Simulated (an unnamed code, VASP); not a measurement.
## InP in VASP and in the unnamed code

The input POSCAR:

```
InP
1.0
    0.0000000000      3.3149816000      2.9305000000
    3.3149816000      0.0000000000      2.9305000000
    3.3149816000      3.3149816000      0.0000000000
In P
1 1
Direct
    0.0000000000      0.0000000000      0.0000000000
    0.7500000000      0.7500000000      0.7500000000
```

The input INCAR.step1:

```
SYSTEM = InP
PREC     = Accurate       ! precision mode
ENCUT    = 520            ! plane-wave cutoff, eV
ISMEAR   = 0              ! smearing method
SIGMA    = 0.05           ! smearing width, eV
LREAL    = .False.        ! projectors in reciprocal space
LASPH    = .True.         ! aspherical terms in the spheres
NELM     = 80             ! most SCF steps
NBANDS   = 16             ! bands
GGA      = PE             ! functional
ALGO     = Normal         ! electronic algorithm
EDIFF    = 1E-4           ! SCF threshold, eV
LWAVE    = .True.         ! write WAVECAR
LCHARG   = .False.        ! write CHGCAR
```

Contents of INCAR.step2:

```
SYSTEM = InP
PREC     = Accurate       ! precision mode
ENCUT    = 520            ! plane-wave cutoff, eV
EDIFF    = 1E-6           ! SCF threshold, eV
ISMEAR   = 0              ! smearing method
SIGMA    = 0.05           ! smearing width, eV
LREAL    = .False.        ! projectors in reciprocal space
LASPH    = .True.         ! aspherical terms in the spheres
NELM     = 80             ! most SCF steps
ALGO     = Normal         ! electronic algorithm
ISIF     = 2              ! what is computed and relaxed
LWAVE    = .False.        ! write WAVECAR
LCHARG   = .False.        ! write CHGCAR
METAGGA  = R2SCAN         ! meta-GGA
LMIXTAU  = .True.       
NBANDS   = 16             ! bands
ISTART   = 1
```

Contents of KPOINTS:

```
Automatic mesh
0
Gamma
  8 8 8
  0 0 0
```

Input for the unnamed code:

```yaml
crystal:
  lattice:
    - [0.0, 3.3149816, 2.9305]
    - [3.3149816, 0.0, 2.9305]
    - [3.3149816, 3.3149816, 0.0]
  atoms:
    - { symbol: In, position: [0.0, 0.0, 0.0] }
    - { symbol: P, position: [0.75, 0.75, 0.75] }
basis:
  ecutwfc: 500
kpoints:
  mp_grid: { grid: [8, 8, 8] }
hamiltonian:
  xc: r2scan
scf:
  occupations: { method: gaussian, width: 0.05 }
output:
  forces: true
  stress: true
  eigenvalues: true
```

Change from the starting cell: strain +0.1312 x Voigt [1, 1, 0, 0, 0, 0], atoms carried along.

Alike in both runs: task single point; functional r2SCAN; k mesh 8 × 8 × 8; occupations gaussian, width 0.05 eV; no spin polarisation.

```csv
,VASP,unnamed code
version,VASP 6.6.1,unnamed code
potentials or method,"VASP PAW PBE potentials, release 64 (In_d, P)","scalar-relativistic, plane waves, PAW"
plane-wave cutoff (eV),520,500
valence electrons in the cell,18,18
```

|  | VASP | unnamed code | unnamed code less VASP |
| --- | --- | --- | --- |
| gap on the k mesh at the Fermi level (eV) | 0.24 | 0.24 | -0.001 |
| least direct gap on the mesh (eV) | 0.41 | 0.41 | -0.001 |
| pressure (GPa) | -9.2 | -9.1 | +0.08 |
| traceless stress, the component that is largest in VASP (GPa) | 2.98 | 2.97 | -0.009 |

VASP's potentials were made for PBE, not for r2SCAN.

Run times:

|  | VASP | unnamed code |
| --- | --- | --- |
| wall time | not given | 15 s |
| run on | 1 core | 1 thread |
| processor | Intel Xeon Platinum 8259CL (Skylake/Cascade Lake) | Arm Neoverse V1 |
| launch command | `mpirun -np 1 vasp_std > vasp.out` | `dft run input.yaml --threads 1 --pin off --max-ram 2560MiB --backend cpu --events-out ev --progress --plain --runs-dir out` |

Each run was timed once on a shared host, so it is rough. A run may also have computed things that aren't shown. The unnamed code was a development build. These times show the scale of the cost.
